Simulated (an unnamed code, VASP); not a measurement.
## One calculation of BeZn2Te3, two programs

```
CELL_PARAMETERS angstrom
5.73192 0.00000 0.00000
-2.86596 4.96399 0.00000
0.00000 0.00000 4.55044
ATOMIC_POSITIONS crystal
Be 0.00000 0.00000 0.00000
Zn 0.33333 0.66667 0.00000
Zn 0.66667 0.33333 0.00000
Te 0.50000 0.50000 0.50000
Te 0.00000 0.50000 0.50000
Te 0.50000 0.00000 0.50000
```

Change from the starting cell: species swapped into the CeGa3Pd2 type (P6/mmm, No. 191).

Alike in both runs: task relaxation of cell and atoms; functional PBE; k mesh 6 × 6 × 4; occupations gaussian, width 0.1 eV; no spin polarisation.

```csv
,VASP,unnamed code
version,VASP 6.6.1,unnamed code
potentials or method,"VASP PAW PBE potentials, release 64 (Be, Zn, Te), cutoff 600 eV","scalar-relativistic, plane waves, PAW"
valence electrons in the cell,44,74
```

```csv
,VASP,unnamed code,unnamed code less VASP
"gap on the k mesh at the Fermi level, each at its own relaxed structure (eV)",none,none,-
relaxed volume (Å³/atom),28.38,28.19,-0.190
relaxed length of the cell vector where the two differ most in proportion (Å),6.745,6.716,-0.0291
```

A gap of «none» marks a metal or a gap that the smearing closes. VASP's potentials hold 44 valence electrons a cell and the unnamed code's 74, so a difference there can come from the potentials and not from the codes.

Spin-orbit coupling is off throughout. Noted on VASP's run: the volume moved by over 15 %.

Time and hardware:

- unnamed code: 279 s of wall time on 1 thread of an Intel Xeon at 2.5 GHz (Skylake/Cascade Lake), started by `dft run input.yaml --threads 1 --pin off --max-ram 2560MiB --backend cpu --events-out ev --progress --plain --runs-dir out`.

Each run was timed once on a host shared with other jobs, which can slow it. The unnamed code's time covers its whole relaxation, of 9 steps. The unnamed code was a development build.
